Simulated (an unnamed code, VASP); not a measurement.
## Two plane-wave programs on Nb2Si

File INCAR:

```
SYSTEM = Nb2Si
PREC     = Accurate       ! precision mode
ENCUT    = 600            ! plane-wave cutoff, eV
EDIFF    = 1E-6           ! SCF threshold, eV
ISMEAR   = 0              ! smearing method
SIGMA    = 0.1            ! smearing width, eV
LREAL    = .False.        ! projectors in reciprocal space
LASPH    = .True.         ! aspherical terms in the spheres
NELM     = 60             ! most SCF steps
ALGO     = Normal         ! electronic algorithm
ISIF     = 3              ! what is computed and relaxed
LWAVE    = .False.        ! write WAVECAR
LCHARG   = .False.        ! write CHGCAR
GGA      = PE             ! functional
IBRION   = 2              ! ionic algorithm
NSW      = 90             ! ionic steps
EDIFFG   = -0.04          ! ionic threshold
```

Contents of KPOINTS:

```
Automatic mesh
0
Gamma
  4 4 4
  0 0 0
```

File POSCAR:

```
Nb2Si
1.0
    0.0000000000      3.6094012044      3.6094012044
    3.6094012044      0.0000000000      3.6094012044
    3.6094012044      3.6094012044      0.0000000000
Nb Si
4 2
Direct
    0.6250000000      0.6250000000      0.6250000000
    0.1250000000      0.6250000000      0.6250000000
    0.6250000000      0.6250000000      0.1250000000
    0.6250000000      0.1250000000      0.6250000000
    0.0000000000      0.0000000000      0.0000000000
    0.2500000000      0.2500000000      0.2500000000
```

Input for the unnamed code:

```yaml
crystal:
  lattice:
    - [0.0, 3.6094012044, 3.6094012044]
    - [3.6094012044, 0.0, 3.6094012044]
    - [3.6094012044, 3.6094012044, 0.0]
  atoms:
    - { symbol: Nb, position: [0.625, 0.625, 0.625] }
    - { symbol: Nb, position: [0.125, 0.625, 0.625] }
    - { symbol: Nb, position: [0.625, 0.625, 0.125] }
    - { symbol: Nb, position: [0.625, 0.125, 0.625] }
    - { symbol: Si, position: [0.0, 0.0, 0.0] }
    - { symbol: Si, position: [0.25, 0.25, 0.25] }
basis:
  ecutwfc: 420
kpoints:
  mp_grid: { grid: [4, 4, 4] }
hamiltonian:
  xc: pbe
scf:
  occupations: { method: gaussian, width: 0.1 }
  lower_state_search: "off"
output:
  forces: true
  stress: true
  eigenvalues: true
relax:
  adjacent_minimum: "off"
  f_tol: 0.04
  max_steps: 70
  cell: { stress_tol: 0.4 }
```

Alike in both runs: task relaxation of cell and atoms; functional PBE; k mesh 4 × 4 × 4; occupations gaussian, width 0.1 eV; no spin polarisation.

|  | VASP | unnamed code |
| --- | --- | --- |
| version | VASP 6.6.1 | unnamed code |
| potentials or method | VASP PAW PBE potentials, release 64 (Nb_sv, Si), cutoff 600 eV | scalar-relativistic, plane waves, PAW |
| valence electrons in the cell | 60 | 60 |

```csv
,VASP,unnamed code,unnamed code less VASP
"gap on the k mesh at the Fermi level, each at its own relaxed structure (eV)",0.04,0.04,-0.001
relaxed volume (Å³/atom),18.13,18.12,-0.005
relaxed cell length with the largest relative difference (Å),5.358,5.358,-0.0005
```

Noted on VASP's run: the volume moved by over 15 %.

Cost of the runs:

- unnamed code: 11 s of wall time on 1 thread of an Arm Neoverse V2, started by `dft run input.yaml --threads 1 --pin off --max-ram 2560MiB --backend cpu --events-out ev --progress --plain --runs-dir out`.

Each run was timed once on a host shared with other jobs, which can slow it. The unnamed code's time covers its whole relaxation, of 5 steps. The unnamed code was a development build. These times show the scale of the cost.
